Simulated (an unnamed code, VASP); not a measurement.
**Two plane-wave programs on Re4RuW**

```
CELL_PARAMETERS angstrom
4.37135 0.00000 0.00000
-2.18567 3.78570 0.00000
0.00000 0.00000 5.57405
ATOMIC_POSITIONS crystal
Re 0.33333 0.66667 0.23924
Re 0.33333 0.66667 0.76076
Re 0.66667 0.33333 0.76076
Re 0.66667 0.33333 0.23924
Ru 0.00000 0.00000 0.50000
W 0.00000 0.00000 0.00000
```

Alike in both runs: functional PBE; k mesh 6 × 6 × 2; occupations gaussian, width 0.1 eV; no spin polarisation.

The unnamed code relaxed the structure, and its values are those at the end. VASP's run is a single point on that final structure, the one shown.

|  | VASP | unnamed code |
| --- | --- | --- |
| version | VASP 6.6.1 | unnamed code |
| potentials or method | VASP PAW PBE potentials, release 64 (Re, Ru_pv, W_sv) | scalar-relativistic, plane waves, PAW |
| plane-wave cutoff (eV) | 520 | 420 |
| valence electrons in the cell | 56 | 90 |

```csv
,VASP,unnamed code,unnamed code less VASP
gap on the k mesh at the Fermi level (eV),none,none,-
pressure (GPa),-0.4,0.0,+0.40
rms of the force components (eV/Å),0.014,0.000,-0.0141
```

A gap of «none» marks a metal or a gap that the smearing closes. With one functional, cell and mesh, what is left measures potentials, basis and numerics. VASP's potentials hold 56 valence electrons a cell and the unnamed code's 90, so a difference there can come from the potentials and not from the codes.

The k mesh is coarse, so the values compare programs but aren't converged. Neither program's run includes spin-orbit coupling.

How long it took:

- unnamed code: 78 s of wall time on 1 thread of an AMD EPYC 7B13 (Zen 3), started by `dft run input.yaml --threads 1 --pin off --max-ram 2560MiB --backend cpu --events-out ev --progress --plain --runs-dir out`.

Each time is that of a single run on a shared host, so it is rough. The unnamed code's time covers its whole relaxation, of 23 steps. The unnamed code was a development build.
